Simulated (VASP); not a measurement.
Runs of VASP 6.6.1 on Si. The structure is that of space group Fd-3m (No. 227), or close to it. The cells are those of the table. 

```csv
task,level,potentials or basis,cell,cutoff (eV),smearing,gap on the mesh (eV),pressure (GPa)
single point,PBE,"VASP PAW PBE potentials, release 64 (Si)","a = 3.840 Å, angles 60.0°, 2 atoms",500,methfessel-paxton 0.15 eV,0.60,1.9
electric field gradients,PBEsol,"VASP PAW PBE potentials, release 64 (Si)","a = 3.788 Å, angles 60.0°, 2 atoms",400,fermi-dirac 0.08 eV,0.40,4.4
single point,PBE,"VASP PAW PBE potentials, release 64 (Si)","a = 3.840 Å, angles 60.0°, 2 atoms",500,gaussian 0.2 eV,0.60,1.9
electric field gradients,LDA,"VASP PAW LDA potentials, release 64 (Si)","a = 3.891 Å, angles 60.0°, 2 atoms",400,fermi-dirac 0.08 eV,0.56,-4.7
electric field gradients,r2SCAN,"VASP PAW PBE potentials, release 64 (Si)","a = 3.891 Å, angles 60.0°, 2 atoms",440,fermi-dirac 0.08 eV,0.87,(b)
single point,LDA,"VASP PAW LDA potentials, release 64 (Si)","a = 3.891 Å, angles 60.0°, 2 atoms",500,fermi-dirac 0.08 eV,0.56,-4.7
electric field gradients,PBE,"VASP PAW PBE potentials, release 64 (Si)","a = 3.898, b = 3.898, c = 3.955 Å, angles 59.5, 59.5, 61.0°, 2 atoms",400,fermi-dirac 0.08 eV,0.41,(a)
```

Alike in all rows: no spin polarisation; k mesh 11 × 11 × 11.

Estimate the missing entries.

(a) -3.2; (b) -3.1.

Caveats: an odd mesh through Γ misses points on the zone boundary, where band edges can lie (at least some runs); the cell stands under tension (at least some runs); the PAW data sets were made with another functional, which shifts forces and pressure a little (at least some runs); the cell stands under pressure (at least some runs).

Time and hardware: 7 timed runs behind this (inputs of 2 atoms) took 11 to 54 s of wall time each (median 14 s), on one MPI rank of AMD EPYC 7R13 (Zen 3) or Intel Xeon Platinum 8488C (Sapphire Rapids). Among them: PBE single point (2 runs), 13 to 14 s each; LDA single point, 14 s. Launch command: `mpirun -np 1 vasp_std > vasp.out`. This isn't a like-for-like benchmark. The hosts were shared, so the times are rough.
